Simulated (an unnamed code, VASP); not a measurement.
ZrO2: VASP beside the unnamed code

```
Zr O
1.0
     0.00000    2.53500    2.53500
     2.53500    0.00000    2.53500
     2.53500    2.53500    0.00000
Zr O
1 2
Direct
  0.00000 0.00000 0.00000
  0.28237 0.24946 0.23498
  0.75000 0.75000 0.75000
```

Alike in both runs: task single point; functional PBE; k mesh 10 × 10 × 10; occupations gaussian, width 0.05 eV; no spin polarisation.

|  | VASP | unnamed code |
| --- | --- | --- |
| version | VASP 6.6.1 | unnamed code |
| potentials or method | VASP PAW PBE potentials, release 64 (Zr_sv, O), cutoff 600 eV | scalar-relativistic, plane waves, PAW |
| valence electrons in the cell | 24 | 24 |

|  | VASP | unnamed code | unnamed code less VASP |
| --- | --- | --- | --- |
| gap on the k mesh at the Fermi level (eV) | 3.39 | 3.40 | +0.006 |
| pressure (GPa) | 7.8 | 7.6 | -0.11 |
| traceless stress, the component that is largest in VASP (GPa) | -3.14 | -3.07 | +0.067 |
| rms of the force components (eV/Å) | 0.515 | 0.511 | -0.0040 |

Atom by atom the forces differ by 0.005 eV/Å (rms over components).

Time and hardware:

- unnamed code: 39 s of wall time on 2 threads of an Intel Xeon Platinum 8259CL (Skylake/Cascade Lake), started by `dft run input.yaml --threads 2 --pin off --max-ram 4096MiB --backend cpu --events-out ev --progress --plain --runs-dir out`.

Each time is that of a single run on a shared host, so it is rough. A run may also have computed things that aren't shown. The unnamed code was a development build.
